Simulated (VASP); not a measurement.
# SnO2 in VASP: a series of runs

SnO2 is run at these levels: PBE; tasks: single point.

All numbers are computed with VASP 6.6.1; they aren't measurements. Logs are shortened: lines on timing, memory, paths and dates and some standing lists are left out, and cuts for length are marked.

## (1) The cell of the first run

The typed cell holds 6 atoms: a = 4.706 Å, b = 4.706 Å, c = 3.408 Å, α = 90.00°, β = 90.00°, γ = 90.00°.

## (2) Single point, PBE

Contents of INCAR:

```
SYSTEM = SnO2
PREC = Accurate ; ENCUT = 520
EDIFF = 1E-6 ; ISMEAR = 0
SIGMA = 0.05 ; LREAL = .False.
LASPH = .True. ; NELM = 80
ALGO = Normal ; ISIF = 2
LWAVE = .False. ; LCHARG = .False.
GGA = PE ; NBANDS = 35
```

Contents of KPOINTS:

```
regular mesh
0
Gamma
  6 6 8
  0 0 0
```

Contents of POSCAR:

```
SnO2
1.0
    4.7055908175      0.0000000000      0.0000000000
    0.0000000000      4.7056041355      0.0000000000
    0.0000000000      0.0000000000      3.4082594291
Sn O
2 4
Direct
    0.5000000000      0.5000000000      0.5000000000
    0.0000000000      0.0000000000      0.0000000000
    0.3358655675      0.3359234599      0.0000000000
    0.8358655675      0.1640765401      0.5000000000
    0.1641344325      0.8359234599      0.5000000000
    0.6641344325      0.6640765401      0.0000000000
```

Potentials or basis: VASP PAW PBE potentials, release 64 (Sn_d, O).

Run with:

```console
$ cat potpaw_PBE.64/Sn_d/POTCAR potpaw_PBE.64/O/POTCAR > POTCAR
$ mpirun -np 1 vasp_std > vasp.out
```

OUTCAR:

```text
SYSTEM = SnO2
   PREC = Accurate
   ENCUT = 520
   EDIFF = 1E-6
   ISMEAR = 0
   LREAL = .False.
   LASPH = .True.
   NELM = 80
   ISIF = 2
   GGA = PE

 ion  position               nearest neighbor table
   1  0.500  0.500  0.500-   3 2.02   6 2.02   3 2.02   6 2.02   5 2.24   4 2.24   2 3.74   2 3.74
                             2 3.74   2 3.74   2 3.74   2 3.74   2 3.74   2 3.74
   2  0.000  0.000  0.000-   4 2.02   5 2.02   4 2.02   5 2.02   3 2.24   6 2.24   1 3.74   1 3.74
                             1 3.74   1 3.74   1 3.74   1 3.74   1 3.74   1 3.74
   3  0.336  0.336  0.000-   1 2.02   1 2.02   2 2.24
   4  0.836  0.164  0.500-   2 2.02   2 2.02   1 2.24
   5  0.164  0.836  0.500-   2 2.02   2 2.02   1 2.24
   6  0.664  0.664  0.000-   1 2.02   1 2.02   2 2.24

  LATTYP: Found a simple tetragonal cell.
 ALAT       =     4.7055908175
 C/A-ratio  =     0.7243000000

  Lattice vectors:

 A1 = (   4.7055908175,   0.0000000000,   0.0000000000)
 A2 = (   0.0000000000,   4.7056041355,   0.0000000000)
 A3 = (   0.0000000000,   0.0000000000,   3.4082594291)

Analysis of symmetry for initial positions (statically):
=====================================================================
 Subroutine PRICEL returns:
 Original cell was already a primitive cell.

 Routine SETGRP: Setting up the symmetry group for a
 simple tetragonal supercell.

 Subroutine GETGRP returns: Found  8 space group operations
 (whereof  4 operations were pure point group operations)
 out of a pool of 16 trial point group operations.

The static configuration has the point symmetry C_2h.
 The point group associated with its full space group is D_2h.

Analysis of symmetry for dynamics (positions and initial velocities):
=====================================================================
 Subroutine PRICEL returns:
 Original cell was already a primitive cell.

 Routine SETGRP: Setting up the symmetry group for a
 simple tetragonal supercell.

 Subroutine GETGRP returns: Found  8 space group operations
 (whereof  4 operations were pure point group operations)
 out of a pool of 16 trial point group operations.

The dynamic configuration has the point symmetry C_2h.
 The point group associated with its full space group is D_2h.

 Subroutine INISYM returns: Found  8 space group operations
 (whereof  4 operations are pure point group operations),
 and found     1 'primitive' translations

[... 103 lines left out ...]
   LREAL  =      F    real-space projection
   EDIFFG = 0.1E-04   stopping-criterion for IOM
   NSW    =      0    number of steps for IOM
   IBRION =     -1    ionic relax: 0-MD 1-quasi-New 2-CG
   NFREE  =      0    steps in history (QN), initial steepest desc. (CG)
   ISIF   =      2    stress and relaxation
   ISYM   =      2    0-nonsym 1-usesym 2-fastsym
   POTIM  = 0.5000    time-step for ionic-motion
   TEBEG  =    0.0;   TEEND  =   0.0 temperature during run
   PSTRESS=    0.0 pullay stress
   NELECT =      52.0000    total number of electrons
   NUPDOWN=      -1.0000    fix difference up-down
   EMIN   =  10.00;   EMAX   =-10.00  energy-range for DOS
   EFERMI =   0.00;   METHOD = LEGACY
   ISMEAR =     0;   SIGMA  =   0.05  broadening in eV -4-tet -1-fermi 0-gaus
   EFERMI_NEDOS =   21; number of points for ismear=-14 and -15
   IALGO  =     38    algorithm
   IMIX   =      4    mixing-type and parameters
     AMIX     =   0.40;   BMIX     =  1.00
     AMIX_MAG =   1.60;   BMIX_MAG =  1.00
  volume/ion in A,a.u.               =      12.58        84.88
  Fermi-wavevector in a.u.,A,eV,Ry     =   1.445956  2.732461 28.446926  2.090790
  Thomas-Fermi vector in A             =   2.564080
   LORBIT       =      0    0 simple, 1 ext, 2 COOP (PROOUT), +10 PAW based schemes
   GGA     = PE    functional components
   LHFCALC =     F    Hartree Fock is set to
   AEXX    =    0.0000 exact exchange contribution
   IVDW    =     0    specifies the selected vdW correction
   LEPSILON=     F    determine dielectric tensor
   LRPA    =     F    only Hartree local field effects (RPA)
 non-spin polarized calculation
 Gauss-broadening in eV      SIGMA  =   0.05
  energy-cutoff  :      520.00
  volume of cell :       75.47
 maximum number of plane-waves:      2056
   NGX = 17   NGY = 17   NGZ = 13

 number of electron      51.9999977 magnetization

 Free energy of the ion-electron system (eV)
  ---------------------------------------------------
  ext. energy  EPLUGINS =         0.00000000
  ---------------------------------------------------
  free energy    TOTEN  =       -35.44157166 eV

  energy without entropy =      -35.44157166  energy(sigma->0) =      -35.44157166

 E-fermi :   5.8296     XC(G=0): -10.9705

 val. band max:        5.6019959146   @ k =   0.0000   0.0000   0.0000
 cond. band min:       6.0795370969   @ k =   0.0000   0.0000   0.0000
 fundamental gap:      0.4775411823
 Fermi energy:         5.8296120643

 k-point     1 :       0.0000    0.0000    0.0000
  band No.  band energies     occupation
      1     -15.5335      2.00000
      2     -15.1370      2.00000
      3     -14.6091      2.00000
      4     -14.6090      2.00000
      5     -14.5947      2.00000
      6     -14.5163      2.00000
[... 901 lines left out ...]
     34      17.0322      0.00000
     35      18.2240      0.00000

 [... further k-points ...]

------------------------ aborting loop because EDIFF is reached ----------------------------------------

  FORCE on cell =-STRESS in cart. coord.  units (eV):
  Direction    XX          YY          ZZ          XY          YZ          ZX
  --------------------------------------------------------------------------------------
  -------------------------------------------------------------------------------------
  Total        4.8867639      4.8794904      2.1182768      0.0000000      0.0000000      0.0000000
  in kB      103.7456139    103.5911979     44.9708492      0.0000000      0.0000000      0.0000000
  external PRESSURE =      84.1025537 kB  Pullay stress =       0.0000000 kB

 VOLUME and BASIS-vectors are now :
 -----------------------------------------------------------------------------
  energy-cutoff  :      520.00
  volume of cell :       75.47
      direct lattice vectors                 reciprocal lattice vectors
     4.705590818  0.000000000  0.000000000     0.212513165  0.000000000  0.000000000
     0.000000000  4.705604135  0.000000000     0.000000000  0.212512564  0.000000000
     0.000000000  0.000000000  3.408259429     0.000000000  0.000000000  0.293404895

 POSITION                                       TOTAL-FORCE (eV/Angst)
 -----------------------------------------------------------------------------------
      2.35280      2.35280      1.70413         0.000000      0.000000      0.000000
      0.00000      0.00000      0.00000         0.000000      0.000000      0.000000
      1.58045      1.58072      0.00000        -3.452853     -3.452338     -0.000000
      3.93324      0.77208      1.70413        -3.452853      3.452338     -0.000000
      0.77235      3.93352      1.70413         3.452853     -3.452338      0.000000
      3.12514      3.12488      0.00000         3.452853      3.452338      0.000000
 -----------------------------------------------------------------------------------
    total drift:                                0.000000      0.000000     -0.000000

  FREE ENERGIE OF THE ION-ELECTRON SYSTEM (eV)
  ---------------------------------------------------
  free  energy   TOTEN  =       -35.4415716581 eV

  energy  without entropy=      -35.4415716581  energy(sigma->0) =      -35.44157166
```

OSZICAR:

```text
N       E                     dE             d eps       ncg     rms          rms(c)
DAV:   1     0.642655173451E+03    0.64266E+03   -0.25502E+04  6154   0.228E+03
DAV:   2     0.598962561898E+02   -0.58276E+03   -0.54816E+03  6088   0.607E+02
DAV:   3    -0.370351591892E+02   -0.96931E+02   -0.94976E+02  6051   0.208E+02
DAV:   4    -0.420883765378E+02   -0.50532E+01   -0.50156E+01  7169   0.513E+01
DAV:   5    -0.422188186618E+02   -0.13044E+00   -0.13033E+00  6709   0.869E+00    0.163E+01
DAV:   6    -0.353687800248E+02    0.68500E+01   -0.20932E+01  8809   0.676E+01    0.609E+00
DAV:   7    -0.354813988821E+02   -0.11262E+00   -0.22520E+00  5995   0.860E+00    0.327E+00
DAV:   8    -0.354516757665E+02    0.29723E-01   -0.24673E-01  7765   0.449E+00    0.776E-01
DAV:   9    -0.354405085595E+02    0.11167E-01   -0.48723E-02  9051   0.323E+00    0.138E-01
DAV:  10    -0.354414543585E+02   -0.94580E-03   -0.53257E-03  6679   0.639E-01    0.528E-02
DAV:  11    -0.354415671493E+02   -0.11279E-03   -0.30771E-04  8707   0.175E-01    0.300E-02
DAV:  12    -0.354415736147E+02   -0.64654E-05   -0.26360E-05  6208   0.348E-02    0.161E-02
DAV:  13    -0.354415720554E+02    0.15593E-05   -0.83054E-06  6146   0.343E-02    0.204E-03
DAV:  14    -0.354415716581E+02    0.39726E-06   -0.11227E-06  3642   0.723E-03
   1 F= -.35441572E+02 E0= -.35441572E+02  d E =-.994740E-13
```

stdout:

```text
POSCAR found type information on POSCAR SnO
 POSCAR found :  2 types and       6 ions
 scaLAPACK will be used
 LDA part: xc-table for (Slater+PW92), standard interpolation
 POSCAR, INCAR and KPOINTS ok, starting setup
 FFT: planning ... GRIDC
 FFT: planning ... GRID_SOFT
 FFT: planning ... GRID
 WAVECAR not read
 entering main loop
```

It took 72 s on 1 thread of Intel Xeon 6975P-C (Granite Rapids), shared host; peak memory 0.29 GiB.

What came out:

| Quantity | Value |
| --- | --- |
| Free energy | -35.4416 eV |
| Pressure | 8.4 GPa |
| Largest force | 4.883 eV/Å |
| Band gap on the k mesh | 0.48 eV |

Forces in eV/Å, atoms in the order of the input:
```
Sn   0.000  0.000  0.000
Sn   0.000  0.000  0.000
O   -3.453 -3.452  0.000
O   -3.453  3.452  0.000
O    3.453 -3.452  0.000
O    3.453  3.452  0.000
```

Caveat: the stress differs along the axes, from 4 to 10 GPa; semilocal functionals underestimate gaps, and a narrow one can read as zero; spin-orbit coupling is left out, which moves the levels of the heavy elements; forces of over 1 eV/Å act on the atoms, so gaps and moduli don't describe the material at rest.

[end of part 1 of 2]
